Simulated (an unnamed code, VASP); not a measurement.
# WS2: VASP beside the unnamed code

INCAR

```
PREC = Accurate
ENCUT = 400
EDIFF = 1E-6
ISMEAR = 0
SIGMA = 0.04
LREAL = F
LASPH = T
NELM = 120
ALGO = Normal
ISIF = 2
LWAVE = F
LCHARG = T
LDIPOL = T
IDIPOL = 3
DIPOL = 0.5 0.5 0.653
LELF = T
LVHAR = T
LVACPOTAV = T
NBANDS = 20
GGA_COMPAT = F
NELMDL = -8
```

File KPOINTS:

```
regular mesh
0
Gamma
  12 12 1
```

File POSCAR:

```
WS2
1.0
    3.1258061386      0.0000000000      0.0000000000
   -1.5629030693      2.7070275233      0.0000000000
    0.0000000000      0.0000000000     24.8530832871
S W
2 1
Direct
    0.3333333333      0.6666666667      0.5891217848
    0.3333333333      0.6666666667      0.7161202705
    1.0000000000      0.0000000000      0.6533767528
```

Input for the unnamed code:

```yaml
crystal:
  lattice:
    - [3.1258061386, 0.0, 0.0]
    - [-1.5629030693, 2.7070275233, 0.0]
    - [0.0, 0.0, 24.8530832871]
  atoms:
    - { symbol: S, position: [0.3333333333, 0.6666666667, 0.5891217848] }
    - { symbol: W, position: [1.0, 0.0, 0.6533767528] }
    - { symbol: S, position: [0.3333333333, 0.6666666667, 0.7161202705] }
basis:
  ecutwfc: 420
kpoints:
  mp_grid: { grid: [12, 12, 1] }
hamiltonian:
  xc: lda
  pseudopotentials: { kind: paw, paw: { folder: soft_1 } }
scf:
  occupations: { method: gaussian, width: 0.04 }
  n_extra_bands: 7
  max_iter: 160
output:
  forces: true
  eigenvalues: true
efield:
  axis: 3
  dipole_correction: true
```

Alike in both runs: task single point; functional LDA; k mesh 12 × 12 × 1; occupations gaussian, width 0.04 eV; no spin polarisation.

```csv
,VASP,unnamed code
version,VASP 6.6.1,unnamed code
potentials or method,"VASP PAW LDA potentials, release 64 (S, W_sv), cutoff 400 eV","scalar-relativistic, plane waves, PAW"
valence electrons in the cell,26,26
```

The unnamed code gave:

| Property | Result |
| --- | --- |
| gap on the k mesh at the Fermi level (eV) | 1.95 |
| least direct gap on the mesh (eV) | 2.03 |
| rms of the force components (eV/Å) | 0.303 |

Question: Which values does VASP return?

Answer: gap on the k mesh at the Fermi level (eV): 1.95; least direct gap on the mesh (eV): 2.04; rms of the force components (eV/Å): 0.292.

The unnamed code warns that its potentials were made for another functional, while VASP's fit it. LDA's correlation is that of Perdew and Zunger in VASP and of Perdew and Wang (1992) in the unnamed code.

Spin-orbit coupling is off throughout.

Run times:

|  | VASP | unnamed code |
| --- | --- | --- |
| wall time | not given | 6.3 s |
| run on | 1 core | 2 threads |
| processor | Intel Xeon Platinum 8559C (Emerald Rapids) | Intel Xeon Platinum 8259CL (Skylake/Cascade Lake) |
| launch command | `mpirun -np 1 vasp_std > vasp.out` | `dft run input.yaml --threads 2 --pin off --max-ram 5120MiB --backend cpu --events-out ev --progress --plain --runs-dir out` |

Each run was timed once on a host shared with other jobs, which can slow it. A run may also have computed things that aren't shown. The unnamed code was a development build. These times show the scale of the cost.
